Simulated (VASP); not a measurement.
Input of a VASP 6.6.1 run:

INCAR

```
  PREC = Accurate
  ENCUT = 600
  EDIFF = 1E-6
  ISMEAR = 0
  SIGMA = 0.02
  LREAL = F
  LASPH = T
  NELM = 120
  ALGO = Normal
  ISIF = 2
  LWAVE = F
  LCHARG = T
  GGA = PE
  LELF = T
  LVHAR = T
  NBANDS = 26
  GGA_COMPAT = F
```

File KPOINTS:

```
Automatic mesh
0
Gamma
  8 8 6
```

Contents of POSCAR:

```
GaN
1.0
    3.2165054055      0.0000000000      0.0000000000
    0.0000000000      3.2165054055      0.0000000000
    0.0000000000      0.0000000000      4.5488256303
Ga N
2 2
Direct
    0.0000000000      0.0000000000      0.0000000000
    0.5000000000      0.5000000000      0.5000000000
    0.0000000000      0.5000000000      0.2500000000
    0.5000000000      1.0000000000      0.7500000000
```

Potentials or basis: VASP PAW PBE potentials, release 64 (Ga_d, N).

Run with:

```console
$ cat potpaw_PBE.64/Ga_d/POTCAR potpaw_PBE.64/N/POTCAR > POTCAR
$ mpirun -np 1 vasp_std > vasp.out
```

Q: Estimate the pressure.

A: -0.1 GPa.

Q: What does it give for the band gap on the k mesh?

A: 1.54 eV.

The PBE single point behind this (4 atoms in its input) took 3.5 min on one MPI rank of Intel Xeon 8481C. The host was shared with other jobs, which can slow a run.
